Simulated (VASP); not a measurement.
Write the native input for VASP 6.6.1 that does the following.

```
Task                   : electric field gradients
Functional             : LDA
Potentials or basis    : VASP PAW LDA potentials, release 64 (Si)
Cutoff                 : 520 eV
k mesh                 : 16 × 16 × 16
Occupations            : fermi-dirac, width 0.05 eV
Spin                   : no spin polarisation
Dipole correction      : no
Further INCAR settings : ALGO = Normal; EDIFF = 1e-08; NBANDS = 11
```

The structure of Si lies in POSCAR:

```
Si
1.0
   -2.3185300000      2.4395550000      1.2750000000
    2.3185300000     -2.4395550000      1.2750000000
    2.3185300000      2.4395550000     -1.2750000000
Si
2
Direct
    0.8070000000      0.5570000000      0.2500000000
    0.1930000000      0.4430000000      0.7500000000
```

This cell differs from its parent crystal: equal xx and yy strain of +3 %.

One way to write it, as run:

INCAR

```
PREC = Accurate
ENCUT = 520
EDIFF = 1E-8
ISMEAR = -1
SIGMA = 0.05
LREAL = False
LASPH = True
NELM = 80
ALGO = Normal
ISIF = 2
LWAVE = False
LCHARG = False
GGA = CA
LEFG = True
NBANDS = 11
```

KPOINTS

```
Automatic mesh
0
Gamma
  16 16 16
```

Potentials or basis: VASP PAW LDA potentials, release 64 (Si).

Command:

```bash
$ cat potpaw_LDA.64/Si/POTCAR > POTCAR
$ mpirun -np 1 vasp_std > vasp.out
```

Results of the run:

```
Pressure                                : 2.3 GPa
Largest force                           : 0.055 eV/Å
Band gap on the k mesh                  : zero (bands 4 and 5 overlap by 6.74 eV)
Largest electric field gradient by atom : Si -21.9 V/Å²
```

Caveat: the cell differs from its parent crystal (equal xx and yy strain of +3 %); without QUAD_EFG the Cq values of the log hold for a quadrupole moment of 1 mb, not for the nuclei.

Run time: 110 s on 1 thread of Intel Xeon 8481C (shared host), peak memory 0.26 GiB.
